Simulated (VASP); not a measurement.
# MgO in VASP: single point with PBE+D3(BJ)

Aim: the single point of MgO with PBE+D3(BJ).

All numbers are computed with VASP 6.6.1; they aren't measurements. Logs are shortened: lines on timing, memory, paths and dates and some standing lists are left out, and cuts for length are marked.

## (1) The cell of the first run

The cell holds a slab with vacuum, 4 atoms: a = 3.295 Å, b = 3.295 Å, c = 17.500 Å, α = 90.00°, β = 90.00°, γ = 120.00°.

## (2) Single point, PBE+D3(BJ)

INCAR

```
SYSTEM = MgO
ALGO = Normal
DIPOL = 0.5 0.5 0.371
EDIFF = 1E-6
ENCUT = 520
GGA = PE
GGA_COMPAT = .False.
IDIPOL = 3
ISIF = 2
ISMEAR = 0
IVDW = 12
LASPH = .True.
LCHARG = .False.
LDIPOL = .True.
LREAL = .False.
LWAVE = .False.
NBANDS = 16
NELM = 120
NELMDL = -8
PREC = Accurate
SIGMA = 0.05
```

KPOINTS

```
k-points
0
Gamma
  9 9 1
  0 0 0
```

POSCAR

```
MgO
1.0
    3.2945171183      0.0000000000      0.0000000000
   -1.6472585592      2.8531355176      0.0000000000
    0.0000000000      0.0000000000     17.5000000000
Mg O
2 2
Direct
    0.3333333333      0.6666666667      0.2571428571
    0.3333333333      0.6666666667      0.4857142857
    0.6666666667      0.3333333333      0.2571428571
    0.6666666667      0.3333333333      0.4857142857
```

Potentials or basis: VASP PAW PBE potentials, release 64 (Mg, O).

On the command line:

```sh
$ cat potpaw_PBE.64/Mg/POTCAR potpaw_PBE.64/O/POTCAR > POTCAR
$ mpirun -np 1 vasp_std > vasp.out
```

OUTCAR:

```text
SYSTEM = MgO
   EDIFF = 1E-6
   ENCUT = 520
   GGA = PE
   ISIF = 2
   ISMEAR = 0
   IVDW = 12
   LASPH = .True.
   LREAL = .False.
   NELM = 120
   NELMDL = -8
   PREC = Accurate
 IVDW          = 12

 ion  position               nearest neighbor table
   1  0.333  0.667  0.257-   3 1.90   3 1.90   3 1.90
   2  0.333  0.667  0.486-   4 1.90   4 1.90   4 1.90
   3  0.667  0.333  0.257-   1 1.90   1 1.90   1 1.90
   4  0.667  0.333  0.486-   2 1.90   2 1.90   2 1.90

  LATTYP: Found a hexagonal cell.
 ALAT       =     3.2945171183
 C/A-ratio  =     5.3118558416

  Lattice vectors:

 A1 = (   3.2945171183,   0.0000000000,   0.0000000000)
 A2 = (  -1.6472585592,   2.8531355176,   0.0000000000)
 A3 = (   0.0000000000,   0.0000000000,  17.5000000000)

Analysis of symmetry for initial positions (statically):
=====================================================================
 Subroutine PRICEL returns:
 Original cell was already a primitive cell.

 Routine SETGRP: Setting up the symmetry group for a
 hexagonal supercell.

 Subroutine GETGRP returns: Found 12 space group operations
 (whereof  6 operations were pure point group operations)
 out of a pool of 24 trial point group operations.

The static configuration has the point symmetry C_3v.
 The point group associated with its full space group is D_3h.

Analysis of symmetry for dynamics (positions and initial velocities):
=====================================================================
 Subroutine PRICEL returns:
 Original cell was already a primitive cell.

 Routine SETGRP: Setting up the symmetry group for a
 hexagonal supercell.

 Subroutine GETGRP returns: Found 12 space group operations
 (whereof  6 operations were pure point group operations)
 out of a pool of 24 trial point group operations.

The dynamic configuration has the point symmetry C_3v.
 The point group associated with its full space group is D_3h.

 Subroutine INISYM returns: Found 12 space group operations
 (whereof  6 operations are pure point group operations),
 and found     1 'primitive' translations

----------------------------------------------------------------------------------------

                                     Primitive cell

  volume of cell :     164.4948

  direct lattice vectors                    reciprocal lattice vectors
     3.294517118  0.000000000  0.000000000     0.303534620  0.175245794  0.000000000
    -1.647258559  2.853135518  0.000000000     0.000000000  0.350491589  0.000000000
     0.000000000  0.000000000 17.500000000     0.000000000  0.000000000  0.057142857

  length of vectors
     3.294517118  3.294517118 17.500000000     0.350491589  0.350491589  0.057142857

  position of ions in fractional coordinates (direct lattice)
     0.333333333  0.666666667  0.257142857
     0.333333333  0.666666667  0.485714286
     0.666666667  0.333333333  0.257142857
     0.666666667  0.333333333  0.485714286

  ion indices of the primitive-cell ions
   primitive index   ion index
                 1           1
                 2           2
                 3           3
                 4           4

----------------------------------------------------------------------------------------

 KPOINTS: k-points

Automatic generation of k-mesh.
 Grid dimensions read from file:
 generate k-points for:    9    9    1

 Generating k-lattice:

  Cartesian coordinates                     Fractional coordinates (reciprocal lattice)
     0.033726069  0.019471755  0.000000000     0.111111111 -0.000000000  0.000000000
     0.000000000  0.038943510  0.000000000     0.000000000  0.111111111  0.000000000
     0.000000000  0.000000000  0.057142857     0.000000000  0.000000000  1.000000000

  Length of vectors
     0.038943510  0.038943510  0.057142857

  Shift w.r.t. Gamma in fractional coordinates (k-lattice)
     0.000000000  0.000000000  0.000000000

 Subroutine IBZKPT returns following result:
 ===========================================

 Found     12 irreducible k-points:

 Following reciprocal coordinates:
            Coordinates               Weight
  0.000000  0.000000  0.000000      1.000000
  0.111111 -0.000000  0.000000      6.000000
  0.222222 -0.000000  0.000000      6.000000
  0.333333 -0.000000  0.000000      6.000000
  0.444444 -0.000000  0.000000      6.000000
  0.111111  0.111111  0.000000      6.000000
  0.222222  0.111111  0.000000     12.000000
  0.333333  0.111111  0.000000     12.000000
  0.444444  0.111111  0.000000      6.000000
  0.222222  0.222222  0.000000      6.000000
  0.333333  0.222222  0.000000     12.000000
  0.333333  0.333333  0.000000      2.000000
   k-points           NKPTS =     12   k-points in BZ     NKDIM =     12   number of bands    NBANDS=     16
   number of dos      NEDOS =    301   number of ions     NIONS =      4
   total plane-waves  NPLWV = 109760
   dimension x,y,z NGX =    28 NGY =   28 NGZ =  140
   dimension x,y,z NGXF=    56 NGYF=   56 NGZF=  280
   ions per type =               2   2
   NGX,Y,Z   is equivalent  to a cutoff of  14.13, 14.13, 13.30 a.u.
   NGXF,Y,Z  is equivalent  to a cutoff of  28.26, 28.26, 26.60 a.u.
 SYSTEM =  MgO
   PREC   = accura    normal or accurate (medium, high low for compatibility)
   ISTART =      0    job   : 0-new  1-cont  2-samecut
   ICHARG =      2    charge: 1-file 2-atom 10-const
   ISPIN  =      1    spin polarized calculation?
   LNONCOLLINEAR =      F non collinear calculations
   LSORBIT =      F    spin-orbit coupling
   LASPH  =      T    aspherical Exc in radial PAW
   ENCUT  =  520.0 eV  38.22 Ry    6.18 a.u.   6.13  6.13 32.54*2*pi/ulx,y,z
   NELM   =    120;   NELMIN=  2; NELMDL= -8     # of ELM steps
   EDIFF  = 0.1E-05   stopping-criterion for ELM
   LREAL  =      F    real-space projection
   EDIFFG = 0.1E-04   stopping-criterion for IOM
   NSW    =      0    number of steps for IOM
   IBRION =     -1    ionic relax: 0-MD 1-quasi-New 2-CG
   NFREE  =      0    steps in history (QN), initial steepest desc. (CG)
   ISIF   =      2    stress and relaxation
   ISYM   =      2    0-nonsym 1-usesym 2-fastsym
   POTIM  = 0.5000    time-step for ionic-motion
   TEBEG  =    0.0;   TEEND  =   0.0 temperature during run
   PSTRESS=    0.0 pullay stress
   NELECT =      16.0000    total number of electrons
   NUPDOWN=      -1.0000    fix difference up-down
   EMIN   =  10.00;   EMAX   =-10.00  energy-range for DOS
   EFERMI =   0.00;   METHOD = LEGACY
   ISMEAR =     0;   SIGMA  =   0.05  broadening in eV -4-tet -1-fermi 0-gaus
   EFERMI_NEDOS =   21; number of points for ismear=-14 and -15
   IALGO  =     38    algorithm
   IMIX   =      4    mixing-type and parameters
     AMIX     =   0.40;   BMIX     =  1.00
     AMIX_MAG =   1.60;   BMIX_MAG =  1.00
  volume/ion in A,a.u.               =      41.12       277.52
  Fermi-wavevector in a.u.,A,eV,Ry     =   0.752889  1.422753  7.712344  0.566841
  Thomas-Fermi vector in A             =   1.850203
   LORBIT       =      0    0 simple, 1 ext, 2 COOP (PROOUT), +10 PAW based schemes
   GGA     = PE    functional components
   LHFCALC =     F    Hartree Fock is set to
   AEXX    =    0.0000 exact exchange contribution
   IVDW    =    12    specifies the selected vdW correction
   LEPSILON=     F    determine dielectric tensor
   LRPA    =     F    only Hartree local field effects (RPA)
 non-spin polarized calculation
 Gauss-broadening in eV      SIGMA  =   0.05
  energy-cutoff  :      520.00
  volume of cell :      164.49
 maximum number of plane-waves:      4470
 NGX is ok and might be reduce to    28
   NGX = 13   NGY = 13   NGZ = 65

 dipolmoment           0.000000      0.000000      0.000326 electrons x Angstroem

 number of electron      15.9999995 magnetization

 dipolmoment           0.000000      0.000000     -0.000000 electrons x Angstroem

 Free energy of the ion-electron system (eV)
  ---------------------------------------------------
  ext. energy  EPLUGINS =         0.00000000
  ---------------------------------------------------
  free energy    TOTEN  =       -21.94403184 eV

  energy without entropy =      -21.94403184  energy(sigma->0) =      -21.94403184

 E-fermi :  -3.2551     XC(G=0):  -3.8220

 val. band max:       -3.5513206641   @ k =   0.3333   0.3333   0.0000
 cond. band min:      -0.6816804771   @ k =   0.0000   0.0000   0.0000
 fundamental gap:      2.8696401870
 Fermi energy:        -3.2550545511

 k-point     1 :       0.0000    0.0000    0.0000
  band No.  band energies     occupation
      1     -19.0224      2.00000
      2     -19.0017      2.00000
      3      -4.8984      2.00000
      4      -4.3601      2.00000
      5      -3.9981      2.00000
      6      -3.9981      2.00000
[... 8 lines left out ...]
     15       4.9050      0.00000
     16       7.6393      0.00000

 k-point     2 :       0.1111   -0.0000    0.0000
  band No.  band energies     occupation
      1     -18.9758      2.00000
      2     -18.9559      2.00000
      3      -4.8035      2.00000
      4      -4.3451      2.00000
      5      -4.3323      2.00000
      6      -4.2291      2.00000
[... 8 lines left out ...]
     15       5.1063      0.00000
     16       7.8283      0.00000

 k-point     3 :       0.2222   -0.0000    0.0000
  band No.  band energies     occupation
      1     -18.8555      2.00000
      2     -18.8377      2.00000
      3      -5.0363      2.00000
      4      -4.9447      2.00000
      5      -4.5064      2.00000
      6      -4.0966      2.00000
[... 8 lines left out ...]
     15       5.6657      0.00000
     16       7.7735      0.00000
[... 134 lines left out ...]
 k-point    11 :       0.3333    0.2222    0.0000
  band No.  band energies     occupation
      1     -18.5796      2.00000
      2     -18.5671      2.00000
      3      -5.6983      2.00000
      4      -5.6123      2.00000
      5      -4.8296      2.00000
      6      -4.7798      2.00000
[... 8 lines left out ...]
     15       6.4924      0.00000
     16       6.9067      0.00000

 k-point    12 :       0.3333    0.3333    0.0000
  band No.  band energies     occupation
      1     -18.5549      2.00000
      2     -18.5429      2.00000
      3      -5.3795      2.00000
      4      -5.3147      2.00000
      5      -5.2974      2.00000
      6      -5.2209      2.00000
[... 8 lines left out ...]
     15       6.6630      0.00000
     16       7.1436      0.00000

------------------------ aborting loop because EDIFF is reached ----------------------------------------

 vacuum level on the upper side and lower side of the slab       (xc-potential included)        -0.058        -0.049

 Edisp (eV)   -0.43035

 E8    (eV) :    -0.1737

  FORCE on cell =-STRESS in cart. coord.  units (eV):
  Direction    XX          YY          ZZ          XY          YZ          ZX
  --------------------------------------------------------------------------------------
  -------------------------------------------------------------------------------------
  Total      -0.25885    -0.25885    -0.10552     0.00000     0.00000     0.00000
  in kB      -2.52121    -2.52121    -1.02779     0.00000     0.00000     0.00000
  external pressure =       -2.02 kB  Pullay stress =        0.00 kB

 VOLUME and BASIS-vectors are now :
 -----------------------------------------------------------------------------
  energy-cutoff  :      520.00
  volume of cell :      164.49
      direct lattice vectors                 reciprocal lattice vectors
     3.294517118  0.000000000  0.000000000     0.303534620  0.175245794  0.000000000
    -1.647258559  2.853135518  0.000000000     0.000000000  0.350491589  0.000000000
     0.000000000  0.000000000 17.500000000     0.000000000  0.000000000  0.057142857

 POSITION                                       TOTAL-FORCE (eV/Angst)
 -----------------------------------------------------------------------------------
     -0.00000      1.90209      4.50000        -0.000000      0.000000      0.031553
     -0.00000      1.90209      8.50000        -0.000000      0.000000     -0.031553
      1.64726      0.95105      4.50000         0.000000     -0.000000     -0.017597
      1.64726      0.95105      8.50000         0.000000     -0.000000      0.017597
 -----------------------------------------------------------------------------------
    total drift:                               -0.000000      0.000000     -0.000002

  FREE ENERGIE OF THE ION-ELECTRON SYSTEM (eV)
  ---------------------------------------------------
  free  energy   TOTEN  =       -22.3743862105 eV

  energy  without entropy=      -22.3743862105  energy(sigma->0) =      -22.37438621

 vacuum level on the upper side and lower side of the slab         1.815         1.821
```

It took 55 s on 1 thread of Intel Xeon (Emerald Rapids), shared host; peak memory 0.32 GiB.

Results:

```
Free energy                : -22.3744 eV
Largest force              : 0.032 eV/Å
Band gap on the k mesh     : 2.87 eV (least direct gap 3.30 eV)
Dispersion energy per atom : -0.108 eV
```

Forces in eV/Å, atoms in the order of the input:
```
Mg   0.000  0.000  0.032
Mg   0.000  0.000 -0.032
O    0.000  0.000 -0.018
O    0.000  0.000  0.018
```
